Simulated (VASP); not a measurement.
A run of VASP 6.6.1:

INCAR

```
ALGO = Normal
EDIFF = 1E-6
ENCUT = 520
GGA = PE
ISIF = 2
ISMEAR = 0
ISPIN = 2
LASPH = True
LCHARG = False
LMAXMIX = 4
LORBIT = 11
LREAL = False
LWAVE = False
MAGMOM = 0.6 -0.01
NBANDS = 21
NELM = 150
NUPDOWN = 0.75
PREC = Accurate
SIGMA = 0.1
```

The input KPOINTS:

```
k-points
0
Gamma
  12 12 12
```

File POSCAR:

```
MoSe
1.0
    0.0000000000      2.8392909712      2.8392909712
    2.8392909712      0.0000000000      2.8392909712
    2.8392909712      2.8392909712      0.0000000000
Mo Se
1 1
Direct
    0.0000000000      0.0000000000      0.0000000000
    0.2500000000      0.2500000000      0.2500000000
```

Potentials or basis: VASP PAW PBE potentials, release 64 (Mo_sv, Se).

Run with:

```bash
$ cat potpaw_PBE.64/Mo_sv/POTCAR potpaw_PBE.64/Se/POTCAR > POTCAR
$ mpirun -np 1 vasp_std > vasp.out
```

Hardware: 1 thread of Intel(R) Xeon(R) Platinum 8488C (Sapphire Rapids), on a shared host.

**Question.** How long does it take, and how much memory?

**Answer.** Run time: 110 s on 1 thread of Intel(R) Xeon(R) Platinum 8488C (Sapphire Rapids), on a shared host, peak memory 0.25 GiB. Counts: scf iterations 13, k points 72.
